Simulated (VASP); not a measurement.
# Si3Br (P4_2/mmc) in VASP: single point with PBE

Aim: the single point of Si3Br with PBE.

Everything below comes from runs of VASP 6.6.1. Logs are shortened: lines on timing, memory, paths and dates and some standing lists are left out, and cuts for length are marked.

## Step 1: The cell of the first run

Symmetry: P4_2/mmc, No. 131, tetragonal system. The conventional cell has a = 6.977 Å, b = 6.977 Å, c = 6.180 Å, α = 90.00°, β = 90.00°, γ = 90.00°. Si (site symmetry m2m) has 1 Si at 2.17 Å and 1 Br at 2.40 Å within 2.9 Å. Within 4.1 Å of Si (site symmetry -4m2) lie 10 Si at 3.09 to 3.97 Å. Within 3.2 Å of Br (site symmetry mmm) lie 2 Si at 2.40 Å and 2 Br at 3.09 Å.

The cell was generated, and may not be a known phase.

## Step 2: Single point, PBE

The input, INCAR:

```
PREC = Accurate
ENCUT = 500
EDIFF = 1E-6
ISMEAR = 0
SIGMA = 0.2
LREAL = False
LASPH = True
NELM = 120
ALGO = Normal
ISIF = 2
LWAVE = False
LCHARG = False
GGA = PE
NBANDS = 29
GGA_COMPAT = False
```

The input, KPOINTS:

```
regular mesh
0
Gamma
  3 3 3
```

The input, POSCAR:

```
Si3Br
1.0
    6.9771515857      0.0000000000      0.0000000000
    0.0000000000      6.9771515857      0.0000000000
    0.0000000000      0.0000000000      6.1798232702
Si Br
6 2
Direct
    0.6556086534      0.0000000000      0.0000000000
    0.3443913466      0.0000000000      0.0000000000
    0.0000000000      0.6556086534      0.5000000000
    0.0000000000      0.3443913466      0.5000000000
    0.5000000000      0.5000000000      0.2500000000
    0.5000000000      0.5000000000      0.7500000000
    0.0000000000      0.0000000000      0.0000000000
    0.0000000000      0.0000000000      0.5000000000
```

Potentials or basis: VASP PAW PBE potentials, release 64 (Si, Br).

On the command line:

```console
cat potpaw_PBE.64/Si/POTCAR potpaw_PBE.64/Br/POTCAR > POTCAR
mpirun -np 1 vasp_std > vasp.out
```

OUTCAR:

```text
PREC = Accurate
   ENCUT = 500
   EDIFF = 1E-6
   ISMEAR = 0
   LREAL = False
   LASPH = True
   NELM = 120
   ISIF = 2
   GGA = PE

 ion  position               nearest neighbor table
   1  0.656  0.000  0.000-   2 2.17   7 2.40
   2  0.344  0.000  0.000-   1 2.17   7 2.40
   3  0.000  0.656  0.500-   4 2.17   8 2.40
   4  0.000  0.344  0.500-   3 2.17   8 2.40
   5  0.500  0.500  0.250-   6 3.09   6 3.09
   6  0.500  0.500  0.750-   5 3.09   5 3.09
   7  0.000  0.000  0.000-   1 2.40   2 2.40
   8  0.000  0.000  0.500-   3 2.40   4 2.40

  LATTYP: Found a simple tetragonal cell.
 ALAT       =     6.9771515857
 C/A-ratio  =     0.8857229479

  Lattice vectors:

 A1 = (   6.9771515857,   0.0000000000,   0.0000000000)
 A2 = (   0.0000000000,   6.9771515857,   0.0000000000)
 A3 = (   0.0000000000,   0.0000000000,   6.1798232702)

Analysis of symmetry for initial positions (statically):
=====================================================================
 Subroutine PRICEL returns:
 Original cell was already a primitive cell.

 Routine SETGRP: Setting up the symmetry group for a
 simple tetragonal supercell.

 Subroutine GETGRP returns: Found 16 space group operations
 (whereof  8 operations were pure point group operations)
 out of a pool of 16 trial point group operations.

The static configuration has the point symmetry D_2h.
 The point group associated with its full space group is D_4h.

Analysis of symmetry for dynamics (positions and initial velocities):
=====================================================================
 Subroutine PRICEL returns:
 Original cell was already a primitive cell.

 Routine SETGRP: Setting up the symmetry group for a
 simple tetragonal supercell.

 Subroutine GETGRP returns: Found 16 space group operations
 (whereof  8 operations were pure point group operations)
 out of a pool of 16 trial point group operations.

The dynamic configuration has the point symmetry D_2h.
 The point group associated with its full space group is D_4h.

 Subroutine INISYM returns: Found 16 space group operations
 (whereof  8 operations are pure point group operations),
 and found     1 'primitive' translations

----------------------------------------------------------------------------------------

                                     Primitive cell

  volume of cell :     300.8378

  direct lattice vectors                    reciprocal lattice vectors
     6.977151586  0.000000000  0.000000000     0.143324964  0.000000000  0.000000000
     0.000000000  6.977151586  0.000000000     0.000000000  0.143324964  0.000000000
     0.000000000  0.000000000  6.179823270     0.000000000  0.000000000  0.161816925

  length of vectors
     6.977151586  6.977151586  6.179823270     0.143324964  0.143324964  0.161816925

  position of ions in fractional coordinates (direct lattice)
     0.655608653  0.000000000  0.000000000
     0.344391347  0.000000000  0.000000000
     0.000000000  0.655608653  0.500000000
     0.000000000  0.344391347  0.500000000
     0.500000000  0.500000000  0.250000000
     0.500000000  0.500000000  0.750000000
     0.000000000  0.000000000  0.000000000
     0.000000000  0.000000000  0.500000000

  ion indices of the primitive-cell ions
   primitive index   ion index
                 1           1
                 2           2
                 3           3
                 4           4
                 5           5
                 6           6
                 7           7
                 8           8

----------------------------------------------------------------------------------------

 KPOINTS: regular mesh

Automatic generation of k-mesh.
 Grid dimensions read from file:
 generate k-points for:    3    3    3

 Generating k-lattice:

  Cartesian coordinates                     Fractional coordinates (reciprocal lattice)
     0.047774988  0.000000000  0.000000000     0.333333333  0.000000000  0.000000000
     0.000000000  0.047774988  0.000000000     0.000000000  0.333333333  0.000000000
     0.000000000  0.000000000  0.053938975     0.000000000  0.000000000  0.333333333

  Length of vectors
     0.047774988  0.047774988  0.053938975

  Shift w.r.t. Gamma in fractional coordinates (k-lattice)
     0.000000000  0.000000000  0.000000000

 Subroutine IBZKPT returns following result:
 ===========================================

 Found      6 irreducible k-points:

 Following reciprocal coordinates:
            Coordinates               Weight
  0.000000  0.000000  0.000000      1.000000
  0.333333  0.000000  0.000000      4.000000
  0.333333  0.333333  0.000000      4.000000
  0.000000  0.000000  0.333333      2.000000
  0.333333  0.000000  0.333333      8.000000
  0.333333  0.333333  0.333333      8.000000
   k-points           NKPTS =      6   k-points in BZ     NKDIM =      6   number of bands    NBANDS=     29
   number of dos      NEDOS =    301   number of ions     NIONS =      8
   total plane-waves  NPLWV = 139968
   dimension x,y,z NGX =    54 NGY =   54 NGZ =   48
   dimension x,y,z NGXF=   108 NGYF=  108 NGZF=   96
   ions per type =               6   2
   NGX,Y,Z   is equivalent  to a cutoff of  12.87, 12.87, 12.91 a.u.
   NGXF,Y,Z  is equivalent  to a cutoff of  25.73, 25.73, 25.83 a.u.
 SYSTEM =  unknown system
   PREC   = accura    normal or accurate (medium, high low for compatibility)
   ISTART =      0    job   : 0-new  1-cont  2-samecut
   ICHARG =      2    charge: 1-file 2-atom 10-const
   ISPIN  =      1    spin polarized calculation?
   LNONCOLLINEAR =      F non collinear calculations
   LSORBIT =      F    spin-orbit coupling
   LASPH  =      T    aspherical Exc in radial PAW
   ENCUT  =  500.0 eV  36.75 Ry    6.06 a.u.  12.72 12.72 11.27*2*pi/ulx,y,z
   NELM   =    120;   NELMIN=  2; NELMDL= -5     # of ELM steps
   EDIFF  = 0.1E-05   stopping-criterion for ELM
   LREAL  =      F    real-space projection
   EDIFFG = 0.1E-04   stopping-criterion for IOM
   NSW    =      0    number of steps for IOM
   IBRION =     -1    ionic relax: 0-MD 1-quasi-New 2-CG
   NFREE  =      0    steps in history (QN), initial steepest desc. (CG)
   ISIF   =      2    stress and relaxation
   ISYM   =      2    0-nonsym 1-usesym 2-fastsym
   POTIM  = 0.5000    time-step for ionic-motion
   TEBEG  =    0.0;   TEEND  =   0.0 temperature during run
   PSTRESS=    0.0 pullay stress
   NELECT =      38.0000    total number of electrons
   NUPDOWN=      -1.0000    fix difference up-down
   EMIN   =  10.00;   EMAX   =-10.00  energy-range for DOS
   EFERMI =   0.00;   METHOD = LEGACY
   ISMEAR =     0;   SIGMA  =   0.20  broadening in eV -4-tet -1-fermi 0-gaus
   EFERMI_NEDOS =   21; number of points for ismear=-14 and -15
   IALGO  =     38    algorithm
   IMIX   =      4    mixing-type and parameters
     AMIX     =   0.40;   BMIX     =  1.00
     AMIX_MAG =   1.60;   BMIX_MAG =  1.00
  volume/ion in A,a.u.               =      37.60       253.77
  Fermi-wavevector in a.u.,A,eV,Ry     =   0.821407  1.552235  9.179987  0.674710
  Thomas-Fermi vector in A             =   1.932561
   LORBIT       =      0    0 simple, 1 ext, 2 COOP (PROOUT), +10 PAW based schemes
   GGA     = PE    functional components
   LHFCALC =     F    Hartree Fock is set to
   AEXX    =    0.0000 exact exchange contribution
   IVDW    =     0    specifies the selected vdW correction
   LEPSILON=     F    determine dielectric tensor
   LRPA    =     F    only Hartree local field effects (RPA)
 non-spin polarized calculation
 Gauss-broadening in eV      SIGMA  =   0.20
  energy-cutoff  :      500.00
  volume of cell :      300.84
 maximum number of plane-waves:      7644
 NGX is ok and might be reduce to    54

 number of electron      38.0000001 magnetization

 Free energy of the ion-electron system (eV)
  ---------------------------------------------------
  ext. energy  EPLUGINS =         0.00000000
  ---------------------------------------------------
  free energy    TOTEN  =       -23.23145872 eV

  energy without entropy =      -23.07757727  energy(sigma->0) =      -23.15451800

 E-fermi :   1.0018     XC(G=0):  -7.1581

 val. band max:        0.9333090466   @ k =   0.3333   0.3333   0.3333
 cond. band min:       1.0484445723   @ k =   0.3333   0.0000   0.0000
 fundamental gap:      0.1151355257
 Fermi energy:         1.0018145918

 k-point     1 :       0.0000    0.0000    0.0000
  band No.  band energies     occupation
      1     -15.3981      2.00000
      2     -14.5513      2.00000
      3      -7.4840      2.00000
      4      -7.1860      2.00000
      5      -6.7261      2.00000
      6      -6.7261      2.00000
[... 21 lines left out ...]
     28       2.9988      0.00000
     29       3.2570      0.00000

 k-point     2 :       0.3333    0.0000    0.0000
  band No.  band energies     occupation
      1     -15.3950      2.00000
      2     -14.5482      2.00000
      3      -8.0355      2.00000
      4      -7.2609      2.00000
      5      -6.7235      2.00000
      6      -6.3059      2.00000
[... 21 lines left out ...]
     28       3.7695      0.00000
     29       4.0213      0.00000

 k-point     3 :       0.3333    0.3333    0.0000
  band No.  band energies     occupation
      1     -15.3919      2.00000
      2     -14.5451      2.00000
      3      -8.0131      2.00000
      4      -7.9792      2.00000
      5      -6.4102      2.00000
      6      -5.2223      2.00000
[... 21 lines left out ...]
     28       4.1080      0.00000
     29       4.2111      0.00000

 k-point     4 :       0.0000    0.0000    0.3333
  band No.  band energies     occupation
      1     -15.2111      2.00000
      2     -14.7912      2.00000
      3      -7.3783      2.00000
      4      -7.2315      2.00000
      5      -6.7032      2.00000
      6      -6.7032      2.00000
[... 21 lines left out ...]
     28       3.3522      0.00000
     29       3.3522      0.00000

 k-point     5 :       0.3333    0.0000    0.3333
  band No.  band energies     occupation
      1     -15.2080      2.00000
      2     -14.7881      2.00000
      3      -8.0089      2.00000
      4      -7.2456      2.00000
      5      -6.7012      2.00000
      6      -5.9873      2.00000
[... 21 lines left out ...]
     28       3.6443      0.00000
     29       3.9307      0.00000

 k-point     6 :       0.3333    0.3333    0.3333
  band No.  band energies     occupation
      1     -15.2049      2.00000
      2     -14.7850      2.00000
      3      -7.9884      2.00000
      4      -7.9720      2.00000
      5      -6.0541      2.00000
      6      -5.2210      2.00000
[... 21 lines left out ...]
     28       3.9877      0.00000
     29       4.1996      0.00000

------------------------ aborting loop because EDIFF is reached ----------------------------------------

  FORCE on cell =-STRESS in cart. coord.  units (eV):
  Direction    XX          YY          ZZ          XY          YZ          ZX
  --------------------------------------------------------------------------------------
  -------------------------------------------------------------------------------------
  Total        0.9641586      0.9641586      0.5743720     -0.0000000      0.0000000      0.0000000
  in kB        5.1348372      5.1348372      3.0589436     -0.0000000      0.0000000      0.0000000
  external PRESSURE =       4.4428727 kB  Pullay stress =       0.0000000 kB

 VOLUME and BASIS-vectors are now :
 -----------------------------------------------------------------------------
  energy-cutoff  :      500.00
  volume of cell :      300.84
      direct lattice vectors                 reciprocal lattice vectors
     6.977151586  0.000000000  0.000000000     0.143324964  0.000000000  0.000000000
     0.000000000  6.977151586  0.000000000     0.000000000  0.143324964  0.000000000
     0.000000000  0.000000000  6.179823270     0.000000000  0.000000000  0.161816925

 POSITION                                       TOTAL-FORCE (eV/Angst)
 -----------------------------------------------------------------------------------
      4.57428      0.00000      0.00000        -0.042281     -0.000000      0.000000
      2.40287      0.00000      0.00000         0.042281      0.000000     -0.000000
      0.00000      4.57428      3.08991        -0.000000     -0.042281      0.000000
      0.00000      2.40287      3.08991        -0.000000      0.042281     -0.000000
      3.48858      3.48858      1.54496         0.000000      0.000000     -0.000000
      3.48858      3.48858      4.63487         0.000000      0.000000      0.000000
      0.00000      0.00000      0.00000         0.000000      0.000000     -0.000000
      0.00000      0.00000      3.08991         0.000000      0.000000     -0.000000
 -----------------------------------------------------------------------------------
    total drift:                               -0.000000     -0.000000      0.000000

  FREE ENERGIE OF THE ION-ELECTRON SYSTEM (eV)
  ---------------------------------------------------
  free  energy   TOTEN  =       -23.2314587205 eV

  energy  without entropy=      -23.0775772713  energy(sigma->0) =      -23.15451800
```

Run time: 62 s. Hardware: 1 thread of Intel Xeon 8481C, shared host; peak memory 0.35 GiB.

What came out:

```
Free energy            : -23.2315 eV
Pressure               : 0.4 GPa
Largest force          : 0.042 eV/Å
Band gap on the k mesh : 0.12 eV (least direct gap 0.15 eV)
```

Forces in eV/Å, atoms in the order of the input:
```
Si  -0.042  0.000  0.000
Si   0.042  0.000  0.000
Si   0.000 -0.042  0.000
Si   0.000  0.042  0.000
Si   0.000  0.000  0.000
Si   0.000  0.000  0.000
Br   0.000  0.000  0.000
Br   0.000  0.000  0.000
```

Stress tensor (GPa, compression positive):
```
0.51 0.00 0.00
0.00 0.51 0.00
0.00 0.00 0.31
```

Levels at points of the mesh, in eV from the valence-band top:
```tsv
k point	band 17	band 18	band 19	band 20	band 21	band 22
(0.00, 0.00, 0.00)	-0.23	-0.06	0.00	0.16	0.22	0.90
```
